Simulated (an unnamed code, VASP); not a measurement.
One calculation of CuO, two programs

The input POSCAR:

```
CuO
1.0
    4.1609370000      0.0000000000      0.0000000000
    0.0000000000      4.1609370000      0.0000000000
    0.0000000000      0.0000000000      3.8876430000
Cu O
3 3
Direct
    0.5000000000      0.0000000000      0.5000000000
    0.0000000000      0.5000000000      0.5000000000
    0.0000000000      0.0000000000      0.0000000000
    0.0000000000      0.0000000000      0.5000000000
    0.5000000000      0.0000000000      0.0000000000
    0.0000000000      0.5000000000      0.0000000000
```

The input INCAR.step1:

```
SYSTEM = CuO
  PREC = Accurate
  ENCUT = 900
  ISMEAR = -1
  SIGMA = 0.05
  LREAL = .False.
  LASPH = .True.
  NELM = 120
  NBANDS = 46
  GGA = PE
  ALGO = Normal
  EDIFF = 1E-5
  LWAVE = .True.
  LCHARG = .False.
  GGA_COMPAT = .False.
```

The input INCAR.step2:

```
SYSTEM = CuO
  PREC = Accurate
  ENCUT = 900
  EDIFF = 1E-6
  ISMEAR = -1
  SIGMA = 0.05
  LREAL = .False.
  LASPH = .True.
  NELM = 120
  ALGO = Normal
  ISIF = 2
  LWAVE = .False.
  LCHARG = .False.
  METAGGA = R2SCAN
  LMIXTAU = .True.
  NBANDS = 46
  ISTART = 1
  GGA_COMPAT = .False.
```

The input KPOINTS:

```
regular mesh
0
Gamma
  7 7 7
  0 0 0
```

The input input.yaml:

```yaml
crystal:
  lattice:
    - [4.160937, 0.0, 0.0]
    - [0.0, 4.160937, 0.0]
    - [0.0, 0.0, 3.887643]
  atoms:
    - { symbol: Cu, position: [0.5, 0.0, 0.5] }
    - { symbol: Cu, position: [0.0, 0.5, 0.5] }
    - { symbol: Cu, position: [0.0, 0.0, 0.0] }
    - { symbol: O, position: [0.0, 0.0, 0.5] }
    - { symbol: O, position: [0.5, 0.0, 0.0] }
    - { symbol: O, position: [0.0, 0.5, 0.0] }
hamiltonian:
  xc: r2scan
  pseudopotentials: { kind: paw }
kpoints:
  mp_grid: { grid: [7, 7, 7] }
scf:
  occupations: { method: fermi_dirac, width: 0.05 }
  n_extra_bands: 15
output:
  forces: true
  stress: true
  eigenvalues: true
  dos: { projected: true, de: 0.05, nscf_kmesh: { grid: [11, 11, 11] } }
```

Alike in both runs: functional r2SCAN; k mesh 7 × 7 × 7; occupations fermi-dirac, width 0.05 eV; no spin polarisation.

|  | VASP | unnamed code |
| --- | --- | --- |
| version | VASP 6.6.1 | unnamed code |
| potentials or method | VASP PAW PBE potentials, release 64 (Cu_sv_GW, O) | unnamed-code PAW |
| plane-wave cutoff (eV) | 900 | 500 |
| valence electrons in the cell | 75 | 75 |
| task | single point | projected density of states |

The unnamed code gave:

* gap on the k mesh at the Fermi level (eV): none
* pressure (GPa): -4.8
* traceless stress, the component that is largest in VASP (GPa): -2.28

Estimate VASP's values.

gap on the k mesh at the Fermi level (eV): none; pressure (GPa): -5.1; traceless stress, the component that is largest in VASP (GPa): -2.21.

VASP's potentials were made for PBE, not for r2SCAN. A gap of «none» marks a metal or a gap that the smearing closes.

Run times:

- unnamed code: 22 s of wall time on 2 threads of an Arm Neoverse V2, started by `dft run input.yaml --threads 2 --pin off --max-ram 5632MiB --backend cpu --events-out ev --progress --plain --runs-dir out`.

Each time is that of a single run on a shared host, so it is rough. A time includes anything else that the run computed. The unnamed code was a development build.
